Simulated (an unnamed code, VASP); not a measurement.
One calculation of Si, two programs

Contents of POSCAR:

```
Si
1.0
   -3.3273296544      3.3273296544      1.9218805215
    3.3273296544     -3.3273296544      1.9218805215
    3.3273296544      3.3273296544     -1.9218805215
Si
4
Direct
    0.1675961728      0.1675961728      0.3351923455
    0.8324038272      0.8324038272      0.6648076545
    0.1899102263      0.8100897737      0.0000000000
    0.8100897737      0.1899102263      0.0000000000
```

INCAR.step1

```
SYSTEM = Si
PREC = Accurate
ENCUT = 520
ISMEAR = 0
SIGMA = 0.05
LREAL = .False.
LASPH = .True.
NELM = 100
NBANDS = 16
GGA = PE
ALGO = Normal
EDIFF = 1E-4
LWAVE = .True.
LCHARG = .False.
```

File INCAR.step2:

```
SYSTEM = Si
PREC = Accurate
ENCUT = 520
EDIFF = 1E-7
ISMEAR = 0
SIGMA = 0.05
LREAL = .False.
LASPH = .True.
NELM = 100
ALGO = Normal
ISIF = 2
LWAVE = .False.
LCHARG = .True.
METAGGA = R2SCAN
LMIXTAU = .True.
LELF = .True.
LVHAR = .True.
NBANDS = 16
ISTART = 1
```

KPOINTS

```
regular mesh
0
Gamma
  10 10 10
  0 0 0
```

Input for the unnamed code:

```yaml
crystal:
  lattice:
    - [-3.3273296544, 3.3273296544, 1.9218805215]
    - [3.3273296544, -3.3273296544, 1.9218805215]
    - [3.3273296544, 3.3273296544, -1.9218805215]
  atoms:
    - { symbol: Si, position: [0.1675961728, 0.1675961728, 0.3351923455] }
    - { symbol: Si, position: [0.8324038272, 0.8324038272, 0.6648076545] }
    - { symbol: Si, position: [0.1899102263, 0.8100897737, 0.0] }
    - { symbol: Si, position: [0.8100897737, 0.1899102263, 0.0] }
basis:
  ecutwfc: 500
kpoints:
  mp_grid: { grid: [10, 10, 10] }
hamiltonian:
  xc: r2scan
scf:
  occupations: { method: gaussian, width: 0.05 }
output:
  forces: true
  stress: true
  eigenvalues: true
```

Change from the starting cell: mode 8 (413.8 1/cm) frozen in, largest displacement +0.105 Å.

Alike in both runs: task single point; functional r2SCAN; k mesh 10 × 10 × 10; occupations gaussian, width 0.05 eV; no spin polarisation.

|  | VASP | unnamed code |
| --- | --- | --- |
| version | VASP 6.6.1 | unnamed code |
| potentials or method | VASP PAW PBE potentials, release 64 (Si) | scalar-relativistic, plane waves, PAW |
| plane-wave cutoff (eV) | 520 | 500 |
| valence electrons in the cell | 16 | 16 |

The unnamed code gave:

```
gap on the k mesh at the Fermi level (eV)                     : none
pressure (GPa)                                                : 0.6
traceless stress, the component that is largest in VASP (GPa) : -2.87
rms of the force components (eV/Å)                            : 1.043
```

Q: Estimate VASP's values.

A: gap on the k mesh at the Fermi level (eV): none; pressure (GPa): 0.4; traceless stress, the component that is largest in VASP (GPa): -2.84; rms of the force components (eV/Å): 1.043.

VASP's potentials were made for PBE, not for r2SCAN. Atom by atom the forces differ by 0.001 eV/Å (rms over components). A gap of «none» marks a metal or a gap that the smearing closes.

Run times:

- unnamed code: 13 s of wall time on 2 threads of an Intel Xeon Platinum 8488C (Sapphire Rapids), started by `dft run input.yaml --threads 2 --pin off --max-ram 5120MiB --backend cpu --events-out ev --progress --plain --runs-dir out`.

Each run was timed once on a host shared with other jobs, which can slow it. A time includes anything else that the run computed. The unnamed code was a development build.
